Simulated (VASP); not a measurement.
# Bi (P6_3/mmc) in VASP: single point with r2SCAN

Aim: the single point of Bi with r2SCAN.

All numbers are computed with VASP 6.6.1; they aren't measurements. Logs are shortened: lines on timing, memory, paths and dates and some standing lists are left out, and cuts for length are marked.

## 1. The cell of the first run

It takes space group P6_3/mmc (No. 194, hexagonal). Conventional cell: a = 3.501 Å, b = 3.501 Å, c = 11.754 Å, α = 90.00°, β = 90.00°, γ = 120.00°. Within 4.6 Å of Bi (site symmetry -3m) lie 12 Bi at 3.50 to 3.57 Å. Within 4.6 Å of Bi (site symmetry -6m2) lie 12 Bi at 3.50 to 3.57 Å.

This isn't the form of Bi at room conditions, which is rhombohedral.

## 2. Single point, r2SCAN

File POSCAR:

```
Bi
1.0
    3.5012582272      0.0000000000      0.0000000000
   -1.7506291136      3.0321785700      0.0000000000
    0.0000000000      0.0000000000     11.7543612800
Bi
4
Direct
    0.0000000000      0.0000000000      0.0000000000
    0.0000000000      0.0000000000      0.5000000000
    0.3333333333      0.6666666667      0.7500000000
    0.6666666667      0.3333333333      0.2500000000
```

File INCAR.step1:

```
ALGO = Normal
EDIFF = 1E-4
ENCUT = 520
GGA = PE
ISMEAR = 0
LASPH = T
LCHARG = F
LREAL = F
LWAVE = T
NBANDS = 38
NELM = 60
PREC = Accurate
SIGMA = 0.1
```

File INCAR.step2:

```
ALGO = Normal
EDIFF = 1E-6
ENCUT = 520
ISIF = 2
ISMEAR = 0
ISTART = 1
LASPH = T
LCHARG = F
LMIXTAU = T
LREAL = F
LWAVE = F
METAGGA = R2SCAN
NBANDS = 38
NELM = 60
PREC = Accurate
SIGMA = 0.1
```

File KPOINTS:

```
k-points
0
Gamma
  15 15 4
```

Potentials or basis: VASP PAW PBE potentials, release 64 (Bi_d).

Started as:

```
cat potpaw_PBE.64/Bi_d/POTCAR > POTCAR
cp INCAR.step1 INCAR
mpirun -np 1 vasp_std > vasp.out
cp INCAR.step2 INCAR
mpirun -np 1 vasp_std > vasp.out
```

OUTCAR:

```text
EDIFF = 1E-6
   ENCUT = 520
   ISIF = 2
   ISMEAR = 0
   ISTART = 1
   LASPH = T
   LREAL = F
   METAGGA = R2SCAN
   NELM = 60
   PREC = Accurate

 ion  position               nearest neighbor table
   1  0.000  0.000  0.000-   3 3.57   4 3.57   4 3.57   3 3.57   4 3.57   3 3.57
   2  0.000  0.000  0.500-   3 3.57   4 3.57   4 3.57   3 3.57   4 3.57   3 3.57
   3  0.333  0.667  0.750-   1 3.57   2 3.57   1 3.57   2 3.57   1 3.57   2 3.57
   4  0.667  0.333  0.250-   1 3.57   2 3.57   1 3.57   2 3.57   1 3.57   2 3.57

  LATTYP: Found a hexagonal cell.
 ALAT       =     3.5012582272
 C/A-ratio  =     3.3571820521

  Lattice vectors:

 A1 = (   3.5012582272,   0.0000000000,   0.0000000000)
 A2 = (  -1.7506291136,   3.0321785700,   0.0000000000)
 A3 = (   0.0000000000,   0.0000000000,  11.7543612800)

Analysis of symmetry for initial positions (statically):
=====================================================================
 Subroutine PRICEL returns:
 Original cell was already a primitive cell.

 Routine SETGRP: Setting up the symmetry group for a
 hexagonal supercell.

 Subroutine GETGRP returns: Found 24 space group operations
 (whereof 12 operations were pure point group operations)
 out of a pool of 24 trial point group operations.

The static configuration has the point symmetry D_3d.
 The point group associated with its full space group is D_6h.

Analysis of symmetry for dynamics (positions and initial velocities):
=====================================================================
 Subroutine PRICEL returns:
 Original cell was already a primitive cell.

 Routine SETGRP: Setting up the symmetry group for a
 hexagonal supercell.

 Subroutine GETGRP returns: Found 24 space group operations
 (whereof 12 operations were pure point group operations)
 out of a pool of 24 trial point group operations.

The dynamic configuration has the point symmetry D_3d.
 The point group associated with its full space group is D_6h.

 Subroutine INISYM returns: Found 24 space group operations
 (whereof 12 operations are pure point group operations),
 and found     1 'primitive' translations

----------------------------------------------------------------------------------------

                                     Primitive cell

  volume of cell :     124.7895

  direct lattice vectors                    reciprocal lattice vectors
     3.501258227  0.000000000  0.000000000     0.285611610  0.164897940  0.000000000
    -1.750629114  3.032178570  0.000000000     0.000000000  0.329795880  0.000000000
     0.000000000  0.000000000 11.754361280     0.000000000  0.000000000  0.085074806

  length of vectors
     3.501258227  3.501258227 11.754361280     0.329795880  0.329795880  0.085074806

  position of ions in fractional coordinates (direct lattice)
     0.000000000  0.000000000  0.000000000
     0.000000000  0.000000000  0.500000000
     0.333333333  0.666666667  0.750000000
     0.666666667  0.333333333  0.250000000

  ion indices of the primitive-cell ions
   primitive index   ion index
                 1           1
                 2           2
                 3           3
                 4           4

----------------------------------------------------------------------------------------

 KPOINTS: k-points

Automatic generation of k-mesh.
 Grid dimensions read from file:
 generate k-points for:   15   15    4

 Generating k-lattice:

  Cartesian coordinates                     Fractional coordinates (reciprocal lattice)
     0.019040774  0.010993196  0.000000000     0.066666667  0.000000000  0.000000000
     0.000000000  0.021986392  0.000000000     0.000000000  0.066666667  0.000000000
     0.000000000  0.000000000  0.021268701     0.000000000  0.000000000  0.250000000

  Length of vectors
     0.021986392  0.021986392  0.021268701

  Shift w.r.t. Gamma in fractional coordinates (k-lattice)
     0.000000000  0.000000000  0.000000000

 Subroutine IBZKPT returns following result:
 ===========================================

 Found     81 irreducible k-points:

 Following reciprocal coordinates:
            Coordinates               Weight
  0.000000  0.000000  0.000000      1.000000
  0.066667  0.000000  0.000000      6.000000
  0.133333  0.000000  0.000000      6.000000
  0.200000  0.000000  0.000000      6.000000
  0.266667  0.000000  0.000000      6.000000
  0.333333  0.000000  0.000000      6.000000
[... 16 lines left out ...]
  0.333333  0.200000  0.000000     12.000000
  0.400000  0.200000  0.000000      6.000000
 [... further k-points ...]
   k-points           NKPTS =     81   k-points in BZ     NKDIM =     81   number of bands    NBANDS=     38
   number of dos      NEDOS =    301   number of ions     NIONS =      4
   total plane-waves  NPLWV =  70560
   dimension x,y,z NGX =    28 NGY =   28 NGZ =   90
   dimension x,y,z NGXF=    56 NGYF=   56 NGZF=  180
   ions per type =               4
   NGX,Y,Z   is equivalent  to a cutoff of  13.29, 13.29, 12.73 a.u.
   NGXF,Y,Z  is equivalent  to a cutoff of  26.59, 26.59, 25.46 a.u.
 SYSTEM =  unknown system
   PREC   = accura    normal or accurate (medium, high low for compatibility)
   ISTART =      1    job   : 0-new  1-cont  2-samecut
   ICHARG =      0    charge: 1-file 2-atom 10-const
   ISPIN  =      1    spin polarized calculation?
   LNONCOLLINEAR =      F non collinear calculations
   LSORBIT =      F    spin-orbit coupling
   LASPH  =      T    aspherical Exc in radial PAW
   ENCUT  =  520.0 eV  38.22 Ry    6.18 a.u.   6.51  6.51 21.86*2*pi/ulx,y,z
   NELM   =     60;   NELMIN=  2; NELMDL=  0     # of ELM steps
   EDIFF  = 0.1E-05   stopping-criterion for ELM
   LREAL  =      F    real-space projection
   EDIFFG = 0.1E-04   stopping-criterion for IOM
   NSW    =      0    number of steps for IOM
   IBRION =     -1    ionic relax: 0-MD 1-quasi-New 2-CG
   NFREE  =      0    steps in history (QN), initial steepest desc. (CG)
   ISIF   =      2    stress and relaxation
   ISYM   =      2    0-nonsym 1-usesym 2-fastsym
   POTIM  = 0.5000    time-step for ionic-motion
   TEBEG  =    0.0;   TEEND  =   0.0 temperature during run
   PSTRESS=    0.0 pullay stress
   NELECT =      60.0000    total number of electrons
   NUPDOWN=      -1.0000    fix difference up-down
   EMIN   =  10.00;   EMAX   =-10.00  energy-range for DOS
   EFERMI =   0.00;   METHOD = LEGACY
   ISMEAR =     0;   SIGMA  =   0.10  broadening in eV -4-tet -1-fermi 0-gaus
   EFERMI_NEDOS =   21; number of points for ismear=-14 and -15
   IALGO  =     38    algorithm
   IMIX   =      4    mixing-type and parameters
     AMIX     =   0.40;   BMIX     =  1.00
     AMIX_MAG =   1.60;   BMIX_MAG =  1.00
  volume/ion in A,a.u.               =      31.20       210.53
  Fermi-wavevector in a.u.,A,eV,Ry     =   1.282525  2.423621 22.379830  1.644871
  Thomas-Fermi vector in A             =   2.414832
   LORBIT       =      0    0 simple, 1 ext, 2 COOP (PROOUT), +10 PAW based schemes
   METAGGA = R2SCAN    functional components
   LHFCALC =     F    Hartree Fock is set to
   AEXX    =    0.0000 exact exchange contribution
   IVDW    =     0    specifies the selected vdW correction
   LEPSILON=     F    determine dielectric tensor
   LRPA    =     F    only Hartree local field effects (RPA)
 non-spin polarized calculation
 Gauss-broadening in eV      SIGMA  =   0.10
  energy-cutoff  :      520.00
  volume of cell :      124.79
 maximum number of plane-waves:      3410
 NGX is ok and might be reduce to    28

 number of electron      59.9999992 magnetization

 Free energy of the ion-electron system (eV)
  ---------------------------------------------------
  ext. energy  EPLUGINS =         0.00000000
  ---------------------------------------------------
  free energy    TOTEN  =      -232.92324598 eV

  energy without entropy =     -232.90869101  energy(sigma->0) =     -232.91596849

 E-fermi :   7.9449     XC(G=0): -11.0814

 val. band max:        7.9440582415   @ k =   0.2667   0.2667   0.5000
 cond. band min:       7.9700622172   @ k =   0.2000   0.0000   0.2500
 fundamental gap:      0.0260039758
 Fermi energy:         7.9449175047

 k-point     1 :       0.0000    0.0000    0.0000
  band No.  band energies     occupation
      1     -15.9344      2.00000
      2     -15.9344      2.00000
      3     -15.9290      2.00000
      4     -15.9267      2.00000
      5     -15.9267      2.00000
      6     -15.9214      2.00000
[... 30 lines left out ...]
     37      15.8762      0.00000
     38      16.2487      0.00000

 k-point     2 :       0.0667    0.0000    0.0000
  band No.  band energies     occupation
      1     -15.9354      2.00000
      2     -15.9318      2.00000
      3     -15.9282      2.00000
      4     -15.9258      2.00000
      5     -15.9201      2.00000
      6     -15.9188      2.00000
[... 30 lines left out ...]
     37      16.3167      0.00000
     38      16.6896      0.00000

 k-point     3 :       0.1333    0.0000    0.0000
  band No.  band energies     occupation
      1     -15.9429      2.00000
      2     -15.9404      2.00000
      3     -15.9242      2.00000
      4     -15.9167      2.00000
      5     -15.9115      2.00000
      6     -15.9110      2.00000
[... 30 lines left out ...]
     37      15.5778      0.00000
     38      16.0954      0.00000

 k-point     4 :       0.2000    0.0000    0.0000
  band No.  band energies     occupation
      1     -15.9574      2.00000
      2     -15.9488      2.00000
      3     -15.9316      2.00000
      4     -15.9138      2.00000
      5     -15.9061      2.00000
      6     -15.9047      2.00000
[... 30 lines left out ...]
     37      14.7790      0.00000
     38      15.4429      0.00000
[... 703 lines left out ...]
      4     -15.9145      2.00000
      5     -15.9105      2.00000
      6     -15.9005      2.00000
[... 30 lines left out ...]
     37      13.8322      0.00000
     38      15.7928      0.00000

 k-point    23 :       0.3333    0.2000    0.0000
  band No.  band energies     occupation
      1     -15.9480      2.00000
      2     -15.9421      2.00000
      3     -15.9190      2.00000
      4     -15.9145      2.00000
      5     -15.9128      2.00000
      6     -15.8987      2.00000
[... 30 lines left out ...]
     37      13.8191      0.00000
     38      14.9601      0.00000

 k-point    24 :       0.4000    0.2000    0.0000
  band No.  band energies     occupation
      1     -15.9492      2.00000
      2     -15.9437      2.00000
      3     -15.9190      2.00000
      4     -15.9182      2.00000
      5     -15.9106      2.00000
      6     -15.9034      2.00000
[... 30 lines left out ...]
     37      14.1255      0.00000
     38      14.3363      0.00000

 [... further k-points ...]
[... 5 lines left out ...]
  --------------------------------------------------------------------------------------
  -------------------------------------------------------------------------------------
  Total       -0.0141750     -0.0141750     -0.0417544      0.0000000      0.0000000      0.0000000
  in kB       -0.1819931     -0.1819931     -0.5360863      0.0000000      0.0000000      0.0000000
  external PRESSURE =      -0.3000242 kB  Pullay stress =       0.0000000 kB

 VOLUME and BASIS-vectors are now :
 -----------------------------------------------------------------------------
  energy-cutoff  :      520.00
  volume of cell :      124.79
      direct lattice vectors                 reciprocal lattice vectors
     3.501258227  0.000000000  0.000000000     0.285611610  0.164897940  0.000000000
    -1.750629114  3.032178570  0.000000000     0.000000000  0.329795880  0.000000000
     0.000000000  0.000000000 11.754361280     0.000000000  0.000000000  0.085074806

 POSITION                                       TOTAL-FORCE (eV/Angst)
 -----------------------------------------------------------------------------------
      0.00000      0.00000      0.00000         0.000000      0.000000      0.000000
      0.00000      0.00000      5.87718         0.000000      0.000000      0.000000
     -0.00000      2.02145      8.81577        -0.000000      0.000000     -0.000000
      1.75063      1.01073      2.93859         0.000000     -0.000000      0.000000
 -----------------------------------------------------------------------------------
    total drift:                               -0.000000      0.000000      0.000000

  FREE ENERGIE OF THE ION-ELECTRON SYSTEM (eV)
  ---------------------------------------------------
  free  energy   TOTEN  =      -232.9232459760 eV

  energy  without entropy=     -232.9086910110  energy(sigma->0) =     -232.91596849
```

Run time: 21 min. Hardware: 1 thread of Intel Xeon Platinum 8488C (Sapphire Rapids), shared host; peak memory 0.45 GiB.

What came out:

```
Free energy            : -232.9232 eV
Pressure               : 0.0 GPa
Band gap on the k mesh : zero (bands 30 and 31 overlap by 6.86 eV)
```

Caveat: the PAW data sets were made with another functional, which shifts forces and pressure a little; spin-orbit coupling is left out, which moves the levels of the heavy elements.

The gap in the log of VASP goes by the Fermi energy; the results here count the filled bands.